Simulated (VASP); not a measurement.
Wanted: the native input for a VASP 6.6.1 run.

```yaml
Task: single point
Functional: PBE
Potentials_or_basis: VASP PAW PBE potentials, release 64 (Y_sv)
Cutoff: 500 eV
k_mesh: 6 × 6 × 4
Occupations: fermi-dirac, width 0.05 eV
Spin: no spin polarisation
Dipole_correction: no
Further_INCAR_settings: ALGO = Normal; EDIFF = 1e-06; NBANDS = 18
```

The structure of Y lies in POSCAR:

```
Y
1.0
    3.6812000079      0.0000000000      0.0000000000
   -1.8406000039      3.1880127232      0.0000000000
    0.0000000000      0.0000000000      5.7017047551
Y
2
Direct
    0.3333333333      0.6666666667      0.2500000000
    0.6666666667      0.3333333333      0.7500000000
```

The input as run:

INCAR

```
PREC     = Accurate       # precision mode
ENCUT    = 500            # plane-wave cutoff, eV
EDIFF    = 1E-6           # SCF threshold, eV
ISMEAR   = -1             # smearing method
SIGMA    = 0.05           # smearing width, eV
LREAL    = False          # projectors in reciprocal space
LASPH    = True           # aspherical terms in the spheres
NELM     = 120            # most SCF steps
ALGO     = Normal         # electronic algorithm
ISIF     = 2              # what is computed and relaxed
LWAVE    = False          # write WAVECAR
LCHARG   = True           # write CHGCAR
GGA      = PE             # functional
LELF     = True           # ELF
LVHAR    = True         
NBANDS   = 18             # bands
GGA_COMPAT= False
```

KPOINTS

```
regular mesh
0
Gamma
  6 6 4
```

Potentials or basis: VASP PAW PBE potentials, release 64 (Y_sv).

The run is started by

```console
$ cat potpaw_PBE.64/Y_sv/POTCAR > POTCAR
$ mpirun -np 1 vasp_std > vasp.out
```

Results of the run:

```
Pressure               : -0.7 GPa
Band gap on the k mesh : zero (bands 11 and 12 overlap by 1.46 eV)
```

It took 63 s on 1 thread of Intel Xeon 8259CL, with other jobs on the host, peak memory 0.19 GiB.
